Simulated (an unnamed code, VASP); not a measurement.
# Two plane-wave programs on Zr2N

```
CELL_PARAMETERS angstrom
5.36866 0.00000 0.00000
0.00000 5.36866 0.00000
0.00000 0.00000 3.27327
ATOMIC_POSITIONS crystal
Zr 0.29648 0.29648 0.00000
Zr 0.70352 0.70352 0.00000
Zr 0.79648 0.20352 0.50000
Zr 0.20352 0.79648 0.50000
N 0.00000 0.00000 0.00000
N 0.50000 0.50000 0.50000
```

Alike in both runs: functional PBEsol; k mesh 4 × 4 × 8; occupations gaussian, width 0.1 eV; no spin polarisation.

The unnamed code relaxed the structure, and its values are those at the end. VASP's run is a single point on that final structure, the one shown.

|  | VASP | unnamed code |
| --- | --- | --- |
| version | VASP 6.6.1 | unnamed code |
| potentials or method | VASP PAW PBE potentials, release 64 (Zr_sv, N) | scalar-relativistic, plane waves, PAW |
| plane-wave cutoff (eV) | 520 | 420 |
| valence electrons in the cell | 58 | 58 |

|  | VASP | unnamed code | unnamed code less VASP |
| --- | --- | --- | --- |
| gap on the k mesh at the Fermi level (eV) | none | none | - |
| pressure (GPa) | 0.3 | 0.0 | -0.26 |

VASP's potentials were made for PBE, not for PBEsol. A gap of «none» marks a metal or a gap that the smearing closes.

How long it took:

- unnamed code: 45 s of wall time on 1 thread of an Arm Neoverse V1, started by `dft run input.yaml --threads 1 --pin off --max-ram 2560MiB --backend cpu --events-out ev --progress --plain --runs-dir out`.

Each run was timed once on a shared host, so it is rough. The unnamed code's time covers its whole relaxation, of 7 steps. The unnamed code was a development build.
